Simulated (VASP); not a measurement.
# NiO2 (P1) in VASP: single point with PBEsol

Aim: the single point of NiO2 with PBEsol.

Program: VASP 6.6.1. These are calculated values, not measurements. Logs are shortened: lines on timing, memory, paths and dates and some standing lists are left out, and cuts for length are marked.

**1. The cell of the first run**

The typed cell holds 6 atoms: a = 2.912 Å, b = 2.912 Å, c = 10.555 Å, α = 90.00°, β = 90.00°, γ = 120.00°.

**2. Single point, PBEsol, collinear spin, ferromagnetic start**

The input, INCAR:

```
SYSTEM = NiO2
ALGO = Normal ; EDIFF = 1E-6
ENCUT = 600 ; GGA = PS
GGA_COMPAT = .FALSE. ; ISIF = 2
ISMEAR = 0 ; ISPIN = 2
LASPH = .TRUE. ; LCHARG = .TRUE.
LELF = .TRUE. ; LMAXMIX = 4
LORBIT = 11 ; LREAL = .FALSE.
LVHAR = .TRUE. ; LWAVE = .FALSE.
MAGMOM = 1 1 0 0 0 0 ; NBANDS = 35
NELM = 200 ; PREC = Accurate
SIGMA = 0.1
```

The input, KPOINTS:

```
k-points
0
G
  5 5 2
  0 0 0
```

The input, POSCAR:

```
NiO2
1.0
    2.9121517351      0.0000000000      0.0000000000
   -1.4560758676      2.5219973823      0.0000000000
    0.0000000000      0.0000000000     10.5552700000
Ni O
2 4
Direct
    0.0037330000      0.0003080000      0.5038420000
   -0.0259150000     -0.0060940000      0.0047410000
    0.3317570000      0.6532460000      0.5902020000
    0.3278410000      0.6786390000      0.9158640000
    0.6665610000      0.3233310000      0.4111290000
    0.6636720000      0.3359030000      0.0928430000
```

Potentials or basis: VASP PAW PBE potentials, release 64 (Ni, O).

On the command line:

```bash
> cat potpaw_PBE.64/Ni/POTCAR potpaw_PBE.64/O/POTCAR > POTCAR
> mpirun -np 1 vasp_std > vasp.out
```

OUTCAR:

```text
SYSTEM = NiO2
   EDIFF = 1E-6
   ENCUT = 600
   GGA = PS
   ISIF = 2
   ISMEAR = 0
   ISPIN = 2
   LASPH = .TRUE.
   LORBIT = 11
   LREAL = .FALSE.
   NELM = 200
   PREC = Accurate

 ion  position               nearest neighbor table
   1  0.004  0.000  0.504-   3 1.88   3 1.92   5 1.93   3 1.93   5 1.94   5 1.97
   2  0.974  0.994  0.005-   4 1.88   6 1.89   6 1.90   4 1.93   4 1.97   6 1.97
   3  0.332  0.653  0.590-   1 1.88   1 1.92   1 1.93
   4  0.328  0.679  0.916-   2 1.88   2 1.93   2 1.97
   5  0.667  0.323  0.411-   1 1.93   1 1.94   1 1.97
   6  0.664  0.336  0.093-   2 1.89   2 1.90   2 1.97

  LATTYP: Found a hexagonal cell.
 ALAT       =     2.9121517351
 C/A-ratio  =     3.6245604488

  Lattice vectors:

 A1 = (   2.9121517351,   0.0000000000,   0.0000000000)
 A2 = (  -1.4560758676,   2.5219973823,   0.0000000000)
 A3 = (   0.0000000000,   0.0000000000,  10.5552700000)

Analysis of symmetry for initial positions (statically):
=====================================================================
 Subroutine PRICEL returns:
 Original cell was already a primitive cell.

 Routine SETGRP: Setting up the symmetry group for a
 hexagonal supercell.

 Subroutine GETGRP returns: Found  1 space group operations
 (whereof  1 operations were pure point group operations)
 out of a pool of 24 trial point group operations.

The static configuration has the point symmetry C_1 .

Analysis of symmetry for dynamics (positions and initial velocities):
=====================================================================
 Subroutine PRICEL returns:
 Original cell was already a primitive cell.

 Routine SETGRP: Setting up the symmetry group for a
 hexagonal supercell.

 Subroutine GETGRP returns: Found  1 space group operations
 (whereof  1 operations were pure point group operations)
 out of a pool of 24 trial point group operations.

The dynamic configuration has the point symmetry C_1 .

Analysis of structural, dynamic, and magnetic symmetry:
=====================================================================
 Subroutine PRICEL returns:
 Original cell was already a primitive cell.

 Routine SETGRP: Setting up the symmetry group for a
 hexagonal supercell.

 Subroutine GETGRP returns: Found  1 space group operations
 (whereof  1 operations were pure point group operations)
 out of a pool of 24 trial point group operations.

The overall configuration has the point symmetry C_1 .

 Subroutine INISYM returns: Found  1 space group operations
 (whereof  1 operations are pure point group operations),
 and found     1 'primitive' translations

----------------------------------------------------------------------------------------

                                     Primitive cell

  volume of cell :      77.5225

  direct lattice vectors                    reciprocal lattice vectors
     2.912151735  0.000000000  0.000000000     0.343388701  0.198255559  0.000000000
    -1.456075868  2.521997382  0.000000000     0.000000000  0.396511117  0.000000000
     0.000000000  0.000000000 10.555270000     0.000000000  0.000000000  0.094739405

  length of vectors
     2.912151735  2.912151735 10.555270000     0.396511117  0.396511117  0.094739405

  position of ions in fractional coordinates (direct lattice)
     0.003733000  0.000308000  0.503842000
     0.974085000  0.993906000  0.004741000
     0.331757000  0.653246000  0.590202000
     0.327841000  0.678639000  0.915864000
     0.666561000  0.323331000  0.411129000
     0.663672000  0.335903000  0.092843000

  ion indices of the primitive-cell ions
   primitive index   ion index
                 1           1
                 2           2
                 3           3
                 4           4
                 5           5
                 6           6

----------------------------------------------------------------------------------------

 KPOINTS: k-points

Automatic generation of k-mesh.
 Grid dimensions read from file:
 generate k-points for:    5    5    2

 Generating k-lattice:

  Cartesian coordinates                     Fractional coordinates (reciprocal lattice)
     0.068677740  0.039651112  0.000000000     0.200000000  0.000000000  0.000000000
     0.000000000  0.079302223  0.000000000     0.000000000  0.200000000  0.000000000
     0.000000000  0.000000000  0.047369703     0.000000000  0.000000000  0.500000000

  Length of vectors
     0.079302223  0.079302223  0.047369703

  Shift w.r.t. Gamma in fractional coordinates (k-lattice)
     0.000000000  0.000000000  0.000000000

 Subroutine IBZKPT returns following result:
 ===========================================

 Found     26 irreducible k-points:

 Following reciprocal coordinates:
            Coordinates               Weight
  0.000000  0.000000  0.000000      1.000000
  0.200000  0.000000  0.000000      2.000000
  0.000000  0.200000  0.000000      2.000000
 -0.200000  0.200000  0.000000      2.000000
  0.400000  0.000000  0.000000      2.000000
  0.000000  0.400000  0.000000      2.000000
[... 16 lines left out ...]
 -0.400000  0.200000  0.500000      2.000000
  0.400000  0.200000  0.500000      2.000000
 [... further k-points ...]
   k-points           NKPTS =     26   k-points in BZ     NKDIM =     26   number of bands    NBANDS=     35
   number of dos      NEDOS =    301   number of ions     NIONS =      6
   total plane-waves  NPLWV =  48384
   dimension x,y,z NGX =    24 NGY =   24 NGZ =   84
   dimension x,y,z NGXF=    48 NGYF=   48 NGZF=  168
   ions per type =               2   4
   NGX,Y,Z   is equivalent  to a cutoff of  13.70, 13.70, 13.23 a.u.
   NGXF,Y,Z  is equivalent  to a cutoff of  27.40, 27.40, 26.46 a.u.
 SYSTEM =  NiO2
   PREC   = accura    normal or accurate (medium, high low for compatibility)
   ISTART =      0    job   : 0-new  1-cont  2-samecut
   ICHARG =      2    charge: 1-file 2-atom 10-const
   ISPIN  =      2    spin polarized calculation?
   LNONCOLLINEAR =      F non collinear calculations
   LSORBIT =      F    spin-orbit coupling
   LASPH  =      T    aspherical Exc in radial PAW
   ENCUT  =  600.0 eV  44.10 Ry    6.64 a.u.   5.82  5.82 21.08*2*pi/ulx,y,z
   NELM   =    200;   NELMIN=  2; NELMDL= -5     # of ELM steps
   EDIFF  = 0.1E-05   stopping-criterion for ELM
   LREAL  =      F    real-space projection
   EDIFFG = 0.1E-04   stopping-criterion for IOM
   NSW    =      0    number of steps for IOM
   IBRION =     -1    ionic relax: 0-MD 1-quasi-New 2-CG
   NFREE  =      0    steps in history (QN), initial steepest desc. (CG)
   ISIF   =      2    stress and relaxation
   ISYM   =      2    0-nonsym 1-usesym 2-fastsym
   POTIM  = 0.5000    time-step for ionic-motion
   TEBEG  =    0.0;   TEEND  =   0.0 temperature during run
   PSTRESS=    0.0 pullay stress
   NELECT =      44.0000    total number of electrons
   NUPDOWN=      -1.0000    fix difference up-down
   EMIN   =  10.00;   EMAX   =-10.00  energy-range for DOS
   EFERMI =   0.00;   METHOD = LEGACY
   ISMEAR =     0;   SIGMA  =   0.10  broadening in eV -4-tet -1-fermi 0-gaus
   EFERMI_NEDOS =   21; number of points for ismear=-14 and -15
   IALGO  =     38    algorithm
   IMIX   =      4    mixing-type and parameters
     AMIX     =   0.40;   BMIX     =  1.00
     AMIX_MAG =   1.60;   BMIX_MAG =  1.00
  volume/ion in A,a.u.               =      12.92        87.19
  Fermi-wavevector in a.u.,A,eV,Ry     =   1.355449  2.561427 24.997181  1.837241
  Thomas-Fermi vector in A             =   2.482535
   LORBIT       =     11    0 simple, 1 ext, 2 COOP (PROOUT), +10 PAW based schemes
   GGA     = PS    functional components
   LHFCALC =     F    Hartree Fock is set to
   AEXX    =    0.0000 exact exchange contribution
   IVDW    =     0    specifies the selected vdW correction
   LEPSILON=     F    determine dielectric tensor
   LRPA    =     F    only Hartree local field effects (RPA)
 spin polarized calculation
 Gauss-broadening in eV      SIGMA  =   0.10
  energy-cutoff  :      600.00
  volume of cell :       77.52
 maximum number of plane-waves:      2618
   NGX = 11   NGY = 11   NGZ = 43

 number of electron      43.9999998 magnetization       0.0123637

 number of electron      43.9999998 magnetization      -0.0002999

 Free energy of the ion-electron system (eV)
  ---------------------------------------------------
  ext. energy  EPLUGINS =         0.00000000
  ---------------------------------------------------
  free energy    TOTEN  =       -37.05651693 eV

  energy without entropy =      -37.05651693  energy(sigma->0) =      -37.05651693

 E-fermi :   0.9866     XC(G=0):  -9.5783

 val. band max:        0.4708909139   @ k =   0.0000   0.0000   0.0000
 cond. band min:       1.6162479544   @ k =   0.0000   0.2000   0.0000
 fundamental gap:      1.1453570406
 Fermi energy:         0.9866022490

 spin component 1

 k-point     1 :       0.0000    0.0000    0.0000
  band No.  band energies     occupation
      1     -18.2929      1.00000
      2     -18.2436      1.00000
      3     -16.1768      1.00000
      4     -16.1311      1.00000
      5      -4.5344      1.00000
      6      -4.4887      1.00000
[... 26 lines left out ...]
     33      18.9694      0.00000
     34      19.0210      0.00000

 k-point     2 :       0.2000    0.0000    0.0000
  band No.  band energies     occupation
      1     -17.8748      1.00000
      2     -17.8309      1.00000
      3     -16.2071      1.00000
      4     -16.1706      1.00000
      5      -4.6517      1.00000
      6      -4.5762      1.00000
[... 26 lines left out ...]
     33      16.5498      0.00000
     34      16.6461      0.00000
[... 775 lines left out ...]
     33      15.8161      0.00000
     34      15.9041      0.00000

 k-point    24 :       0.4000    0.2000    0.5000
  band No.  band energies     occupation
      1     -16.6711      1.00000
      2     -16.6349      1.00000
      3     -16.4937      1.00000
      4     -16.4137      1.00000
      5      -4.9742      1.00000
      6      -4.9444      1.00000
[... 26 lines left out ...]
     33      15.8161      0.00000
     34      15.8867      0.00000

 [... further k-points ...]

 spin component 2

 k-point     1 :       0.0000    0.0000    0.0000
  band No.  band energies     occupation
      1     -18.2930      1.00000
      2     -18.2437      1.00000
      3     -16.1768      1.00000
      4     -16.1311      1.00000
      5      -4.5345      1.00000
      6      -4.4887      1.00000
[... 26 lines left out ...]
     33      18.9693      0.00000
     34      19.0209      0.00000

 k-point     2 :       0.2000    0.0000    0.0000
  band No.  band energies     occupation
      1     -17.8748      1.00000
      2     -17.8309      1.00000
      3     -16.2071      1.00000
      4     -16.1706      1.00000
      5      -4.6517      1.00000
      6      -4.5762      1.00000
[... 26 lines left out ...]
     33      16.5497      0.00000
     34      16.6459      0.00000
[... 775 lines left out ...]
     33      15.8159      0.00000
     34      15.9040      0.00000

 k-point    24 :       0.4000    0.2000    0.5000
  band No.  band energies     occupation
      1     -16.6711      1.00000
      2     -16.6350      1.00000
      3     -16.4938      1.00000
      4     -16.4137      1.00000
      5      -4.9743      1.00000
      6      -4.9444      1.00000
[... 26 lines left out ...]
     33      15.8160      0.00000
     34      15.8866      0.00000

 [... further k-points ...]

 [bands above 34 left out]

------------------------ aborting loop because EDIFF is reached ----------------------------------------

  FORCE on cell =-STRESS in cart. coord.  units (eV):
  Direction    XX          YY          ZZ          XY          YZ          ZX
  --------------------------------------------------------------------------------------
  -------------------------------------------------------------------------------------
  Total       -8.5957688     -8.5767698     -3.7721854     -0.0079969      0.3624499     -0.1781807
  in kB     -177.6508668   -177.2582087    -77.9606829     -0.1652741      7.4908405     -3.6825052
  external PRESSURE =    -144.2899194 kB  Pullay stress =       0.0000000 kB

 VOLUME and BASIS-vectors are now :
 -----------------------------------------------------------------------------
  energy-cutoff  :      600.00
  volume of cell :       77.52
      direct lattice vectors                 reciprocal lattice vectors
     2.912151735  0.000000000  0.000000000     0.343388701  0.198255559  0.000000000
    -1.456075868  2.521997382  0.000000000     0.000000000  0.396511117  0.000000000
     0.000000000  0.000000000 10.555270000     0.000000000  0.000000000  0.094739405

 POSITION                                       TOTAL-FORCE (eV/Angst)
 -----------------------------------------------------------------------------------
      0.01042      0.00078      5.31819         0.069110     -0.511041     -0.859657
      1.38948      2.50663      0.05004         0.744615      0.539520     -0.100865
      0.01495      1.64748      6.22974        -0.039392      0.330659     -0.635146
     -0.03343      1.71153      9.66719        -0.279363     -0.395583      0.936937
      1.47033      0.81544      4.33958        -0.029235      0.179770      1.495957
      1.44361      0.84715      0.97998        -0.465736     -0.143324     -0.837227
 -----------------------------------------------------------------------------------
    total drift:                               -0.000081     -0.000600     -0.001288

  FREE ENERGIE OF THE ION-ELECTRON SYSTEM (eV)
  ---------------------------------------------------
  free  energy   TOTEN  =       -37.0565169318 eV

  energy  without entropy=      -37.0565169318  energy(sigma->0) =      -37.05651693

 total charge

# of ion       s       p       d       tot
------------------------------------------
    1        0.463   0.684   8.144   9.291
    2        0.468   0.695   8.151   9.314
    3        1.582   3.276   0.000   4.858
    4        1.584   3.266   0.000   4.850
    5        1.586   3.248   0.000   4.833
    6        1.584   3.269   0.000   4.852
--------------------------------------------------
tot          7.266  14.438  16.295  37.999

 magnetization (x)

# of ion       s       p       d       tot
------------------------------------------
    1       -0.000  -0.000   0.000   0.000
    2       -0.000  -0.000   0.000   0.000
    3        0.000   0.000   0.000   0.000
    4       -0.000  -0.000   0.000  -0.000
    5        0.000  -0.000   0.000  -0.000
    6       -0.000  -0.000   0.000  -0.000
--------------------------------------------------
tot         -0.000  -0.000   0.000   0.000
```

Run time: 5.8 min. Hardware: 1 thread of Intel Xeon 8259CL, shared host; peak memory 0.31 GiB.

What came out:

```
Free energy                                           : -37.0565 eV
Pressure                                              : -14.4 GPa
Largest force                                         : 1.507 eV/Å
Band gap on the k mesh                                : 1.15 eV (least direct gap 1.17 eV)
Net moment                                            : 0.00 μB per cell
Valence electrons inside the program's atomic spheres : Ni 9.29, 9.31; O 4.86, 4.85, 4.83 (each value once)
```

Forces in eV/Å, atoms in the order of the input:
```
Ni   0.069 -0.511 -0.860
Ni   0.745  0.540 -0.101
O   -0.039  0.331 -0.635
O   -0.279 -0.396  0.937
O   -0.029  0.180  1.496
O   -0.466 -0.143 -0.837
```

Caveat: the k points lie up to 0.50 Å⁻¹ apart; the moments typed at the start vanished in this run; the PAW data sets were made with another functional, which shifts forces and pressure a little. A k mesh can miss the band edges.
